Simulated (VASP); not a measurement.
# Al (P6/mmm) in VASP: further runs, part 2 of 2

VASP 6.6.1. Earlier steps stand in the parts before.

### 3 Single point, revPBE (15.35 Å³/atom)

This run uses another cell than the first one, of 15.35 Å³/atom.

Input file INCAR:

```
SYSTEM = Al
ALGO = Normal
EDIFF = 1E-7
ENCUT = 520
GGA = RE
ISIF = 2
ISMEAR = -1
LASPH = .TRUE.
LCHARG = .FALSE.
LREAL = .FALSE.
LWAVE = .FALSE.
NBANDS = 12
NELM = 80
PREC = Accurate
SIGMA = 0.1
```

Input file KPOINTS:

```
k-points
0
G
  9 9 12
  0 0 0
```

Input file POSCAR:

```
Al
1.0
    4.4129242302      0.0000000000      0.0000000000
   -2.2064621151      3.8217044883      0.0000000000
    0.0000000000      0.0000000000      2.7313802145
Al
3
Direct
    0.0000000000      0.0000000000      0.0000000000
    0.3333333333      0.6666666667      0.5000000000
    0.6666666667      0.3333333333      0.5000000000
```

Potentials or basis: VASP PAW PBE potentials, release 64 (Al).

The run is started by

```
> cat potpaw_PBE.64/Al/POTCAR > POTCAR
> mpirun -np 1 vasp_std > vasp.out
```

OUTCAR:

```text
SYSTEM = Al
   EDIFF = 1E-7
   ENCUT = 520
   GGA = RE
   ISIF = 2
   ISMEAR = -1
   LASPH = .TRUE.
   LREAL = .FALSE.
   NELM = 80
   PREC = Accurate

 ion  position               nearest neighbor table
   1  0.000  0.000  0.000-   2 2.89   3 2.89   2 2.89   3 2.89   2 2.89   2 2.89   3 2.89   3 2.89
                             3 2.89   3 2.89   2 2.89   2 2.89
   2  0.333  0.667  0.500-   3 2.55   3 2.55   3 2.55   1 2.89   1 2.89   1 2.89   1 2.89   1 2.89
                             1 2.89
   3  0.667  0.333  0.500-   2 2.55   2 2.55   2 2.55   1 2.89   1 2.89   1 2.89   1 2.89   1 2.89
                             1 2.89

  LATTYP: Found a hexagonal cell.
 ALAT       =     4.4129242302
 C/A-ratio  =     0.6189501727

  Lattice vectors:

 A1 = (   4.4129242302,   0.0000000000,   0.0000000000)
 A2 = (  -2.2064621151,   3.8217044883,   0.0000000000)
 A3 = (   0.0000000000,   0.0000000000,   2.7313802145)

Analysis of symmetry for initial positions (statically):
=====================================================================
 Subroutine PRICEL returns:
 Original cell was already a primitive cell.

 Routine SETGRP: Setting up the symmetry group for a
 hexagonal supercell.

 Subroutine GETGRP returns: Found 24 space group operations
 (whereof 24 operations were pure point group operations)
 out of a pool of 24 trial point group operations.

The static configuration has the point symmetry D_6h.

Analysis of symmetry for dynamics (positions and initial velocities):
=====================================================================
 Subroutine PRICEL returns:
 Original cell was already a primitive cell.

 Routine SETGRP: Setting up the symmetry group for a
 hexagonal supercell.

 Subroutine GETGRP returns: Found 24 space group operations
 (whereof 24 operations were pure point group operations)
 out of a pool of 24 trial point group operations.

The dynamic configuration has the point symmetry D_6h.

 Subroutine INISYM returns: Found 24 space group operations
 (whereof 24 operations are pure point group operations),
 and found     1 'primitive' translations

[... 121 lines left out ...]
   GGA     = RE    functional components
   LHFCALC =     F    Hartree Fock is set to
   AEXX    =    0.0000 exact exchange contribution
   IVDW    =     0    specifies the selected vdW correction
   LEPSILON=     F    determine dielectric tensor
   LRPA    =     F    only Hartree local field effects (RPA)
 non-spin polarized calculation
  energy-cutoff  :      520.00
  volume of cell :       46.06
 maximum number of plane-waves:      1266
 NGX is ok and might be reduce to    36
   NGX = 17   NGY = 17   NGZ = 11

 number of electron       9.0000000 magnetization

 Free energy of the ion-electron system (eV)
  ---------------------------------------------------
  ext. energy  EPLUGINS =         0.00000000
  ---------------------------------------------------
  free energy    TOTEN  =       -10.13478929 eV

  energy without entropy =      -10.08538185  energy(sigma->0) =      -10.11008557

 E-fermi :   8.8220     XC(G=0): -10.4162

 val. band max:        8.8142194177   @ k =   0.1111   0.1111   0.2500
 cond. band min:       8.8256386823   @ k =   0.1111   0.1111   0.5000
 fundamental gap:      0.0114192645
 Fermi energy:         8.8219897307

 k-point     1 :       0.0000    0.0000    0.0000
  band No.  band energies     occupation
      1      -2.8033      2.00000
      2       6.5367      2.00000
      3       6.5367      2.00000
      4       6.6261      2.00000
      5       6.6261      2.00000
      6       7.9007      1.99980
      7       8.0347      1.99924
      8      15.6688      0.00000
      9      16.5292      0.00000
     10      23.1064      0.00000
     11      23.3258      0.00000
     12      23.3258      0.00000
[... 331 lines left out ...]
 k-point    24 :       0.3333    0.3333    0.0833
  band No.  band energies     occupation
      1       0.6319      2.00000
      2       0.6830      2.00000
      3       0.6830      2.00000
      4      10.1456      0.00000
      5      10.3457      0.00000
      6      10.3457      0.00000
      7      15.8382      0.00000
      8      15.8382      0.00000
      9      16.1027      0.00000
     10      19.2502      0.00000
     11      19.2502      0.00000
     12      19.4790      0.00000

 [... further k-points ...]
[... 5 lines left out ...]
  --------------------------------------------------------------------------------------
  -------------------------------------------------------------------------------------
  Total        3.5323281      3.5323281      2.5303898      0.0000000      0.0000000      0.0000000
  in kB      122.8586916    122.8586916     88.0100533      0.0000000      0.0000000      0.0000000
  external PRESSURE =     111.2424788 kB  Pullay stress =       0.0000000 kB

 VOLUME and BASIS-vectors are now :
 -----------------------------------------------------------------------------
  energy-cutoff  :      520.00
  volume of cell :       46.06
      direct lattice vectors                 reciprocal lattice vectors
     4.412924230  0.000000000  0.000000000     0.226607109  0.130831675  0.000000000
    -2.206462115  3.821704488  0.000000000     0.000000000  0.261663350  0.000000000
     0.000000000  0.000000000  2.731380215     0.000000000  0.000000000  0.366115268

 POSITION                                       TOTAL-FORCE (eV/Angst)
 -----------------------------------------------------------------------------------
      0.00000      0.00000      0.00000         0.000000     -0.000000      0.000000
     -0.00000      2.54780      1.36569         0.000000     -0.000000      0.000000
      2.20646      1.27390      1.36569        -0.000000      0.000000      0.000000
 -----------------------------------------------------------------------------------
    total drift:                               -0.000000      0.000000      0.000000

  FREE ENERGIE OF THE ION-ELECTRON SYSTEM (eV)
  ---------------------------------------------------
  free  energy   TOTEN  =       -10.1347892882 eV

  energy  without entropy=      -10.0853818533  energy(sigma->0) =      -10.11008557
```

OSZICAR:

```text
N       E                     dE             d eps       ncg     rms          rms(c)
DAV:   1     0.424227281675E+01    0.42423E+01   -0.30412E+03  2032   0.536E+02
DAV:   2    -0.981182441139E+01   -0.14054E+02   -0.13441E+02  2580   0.778E+01
DAV:   3    -0.102183714197E+02   -0.40655E+00   -0.40059E+00  2620   0.104E+01
DAV:   4    -0.102206800652E+02   -0.23086E-02   -0.23083E-02  2332   0.999E-01
DAV:   5    -0.102207057152E+02   -0.25650E-04   -0.25650E-04  2488   0.106E-01    0.328E+00
DAV:   6    -0.101690489170E+02    0.51657E-01   -0.12205E-02  2352   0.517E-01    0.192E+00
DAV:   7    -0.101352544908E+02    0.33794E-01   -0.20571E-02  2332   0.713E-01    0.246E-01
DAV:   8    -0.101348846260E+02    0.36986E-03   -0.99946E-04  2372   0.154E-01    0.134E-01
DAV:   9    -0.101347890834E+02    0.95543E-04   -0.73347E-05  2436   0.453E-02    0.584E-02
DAV:  10    -0.101347895509E+02   -0.46751E-06   -0.71533E-06  2472   0.124E-02    0.820E-03
DAV:  11    -0.101347893030E+02    0.24791E-06   -0.57917E-07  2352   0.395E-03    0.367E-03
DAV:  12    -0.101347892882E+02    0.14840E-07   -0.16871E-08  1364   0.831E-04
   1 F= -.10134789E+02 E0= -.10110086E+02  d E =-.494074E-01
```

Run time: 48 s. Hardware: 1 thread of Intel Xeon 8259CL, shared host; peak memory 0.18 GiB.

Results:

```
Free energy            : -10.1348 eV
Pressure               : 11.1 GPa
Band gap on the k mesh : zero (an odd number of electrons rules out a gap without spin polarisation)
```

Levels at points of the mesh, in eV from the Fermi level:
```
           k point  band 2  band 3  band 4  band 5  band 6  band 7
(0.00, 0.00, 0.00)   -2.29   -2.29   -2.20   -2.20   -0.92   -0.79
(0.00, 0.00, 0.50)   -6.48    1.50    1.50    2.11    2.11    2.29
```

Caveat: the cell stands under pressure; the PAW data sets were made with another functional, which shifts forces and pressure a little.

### 4 Single point, revPBE (16.05 Å³/atom)

This run uses another cell than the first one, of 16.05 Å³/atom.

Input file INCAR:

```
  ALGO = Normal
  EDIFF = 1E-6
  ENCUT = 520
  GGA = RE
  ISIF = 2
  ISMEAR = -1
  LASPH = True
  LCHARG = False
  LREAL = False
  LWAVE = False
  NBANDS = 12
  NELM = 100
  PREC = Accurate
  SIGMA = 0.1
```

Input file KPOINTS:

```
k-points
0
Gamma
  9 9 12
```

Input file POSCAR:

```
Al
1.0
    4.4787984828      0.0000000000      0.0000000000
   -2.2393992414      3.8787532645      0.0000000000
    0.0000000000      0.0000000000      2.7721530946
Al
3
Direct
    0.0000000000      0.0000000000      0.0000000000
    0.3333333333      0.6666666667      0.5000000000
    0.6666666667      0.3333333333      0.5000000000
```

The run is started by

```
> cat potpaw_PBE.64/Al/POTCAR > POTCAR
> mpirun -np 1 vasp_std > vasp.out
```

Run time: 33 s. Hardware: 1 thread of Intel Xeon 8259CL, shared host; peak memory 0.19 GiB.

The run converged. Its results:

| Item | Value |
| --- | --- |
| Free energy | -10.2498 eV |
| Pressure | 6.6 GPa |
| Band gap on the k mesh | zero (an odd number of electrons rules out a gap without spin polarisation) |

Stress tensor (GPa, compression positive):
```
7.55 0.00 0.00
0.00 7.55 0.00
0.00 0.00 4.75
```

Levels at points of the mesh, in eV from the Fermi level:
| k point | band 1 | band 2 | band 3 | band 4 | band 5 | band 6 | band 7 | band 8 | band 9 |
| --- | --- | --- | --- | --- | --- | --- | --- | --- | --- |
| (0.00, 0.00, 0.00) | -11.30 | -2.17 | -2.17 | -2.07 | -2.07 | -1.01 | -0.88 | 6.61 | 7.51 |
| (0.00, 0.00, 0.50) | -6.85 | -6.27 | 1.45 | 1.45 | 2.15 | 2.15 | 2.22 | 2.70 | 2.70 |

Caveat: the cell stands under pressure; the PAW data sets were made with another functional, which shifts forces and pressure a little.

### 5 Single point, revPBE (16.75 Å³/atom)

This run uses another cell than the first one, of 16.75 Å³/atom.

Input file INCAR:

```
PREC = Accurate
ENCUT = 520
EDIFF = 1E-7
ISMEAR = -1
SIGMA = 0.1
LREAL = F
LASPH = T
NELM = 60
ALGO = Normal
ISIF = 2
LWAVE = F
LCHARG = T
GGA = RE
LELF = T
LVHAR = T
NBANDS = 12
```

Input file KPOINTS:

```
regular mesh
0
Gamma
  9 9 12
```

Input file POSCAR:

```
Al
1.0
    4.5427899638      0.0000000000      0.0000000000
   -2.2713949819      3.9341715127      0.0000000000
    0.0000000000      0.0000000000      2.8117606328
Al
3
Direct
    0.0000000000      0.0000000000      0.0000000000
    0.3333333333      0.6666666667      0.5000000000
    0.6666666667      0.3333333333      0.5000000000
```

The run is started by

```
> cat potpaw_PBE.64/Al/POTCAR > POTCAR
> mpirun -np 1 vasp_std > vasp.out
```

Wall time 48 s (1 thread of Intel Xeon 8259CL, shared host); peak memory 0.19 GiB.

It converged, with:

- Free energy: -10.3117 eV
- Pressure: 3.0 GPa
- Band gap on the k mesh: zero (an odd number of electrons rules out a gap without spin polarisation)

Stress tensor (GPa, compression positive):
```
3.72 0.00 0.00
0.00 3.72 0.00
0.00 0.00 1.44
```

Levels at points of the mesh, in eV from the Fermi level:
```
           k point  band 1  band 2  band 3  band 4  band 5  band 6  band 7  band 8
(0.00, 0.00, 0.00)  -10.99   -2.06   -2.06   -1.96   -1.96   -1.09   -0.97    6.40
(0.00, 0.00, 0.50)   -6.69   -6.07    1.41    1.41    2.15    2.19    2.19    2.66
```

Caveat: the PAW data sets were made with another functional, which shifts forces and pressure a little.

### 6 Overview

```csv
cell,k mesh,gap on the mesh (eV),pressure (GPa)
"a = 4.605, b = 4.605, c = 2.850 Å, angles 90.0, 90.0, 120.0°, 3 atoms",8 × 8 × 11,none,-0.1
"a = 4.413, b = 4.413, c = 2.731 Å, angles 90.0, 90.0, 120.0°, 3 atoms",9 × 9 × 12,none,11.1
"a = 4.479, b = 4.479, c = 2.772 Å, angles 90.0, 90.0, 120.0°, 3 atoms",9 × 9 × 12,none,6.6
"a = 4.543, b = 4.543, c = 2.812 Å, angles 90.0, 90.0, 120.0°, 3 atoms",9 × 9 × 12,none,3.0
```

Alike in all rows: task single point; level revPBE; potentials or basis VASP PAW PBE potentials, release 64 (Al); no spin polarisation; cutoff (eV) 520; smearing fermi-dirac 0.1 eV.

Caveats: the PAW data sets were made with another functional, which shifts forces and pressure a little; the cell stands under pressure (at least some runs).

Total energies depend on the potentials used, so only differences within one code and one set of settings carry meaning.
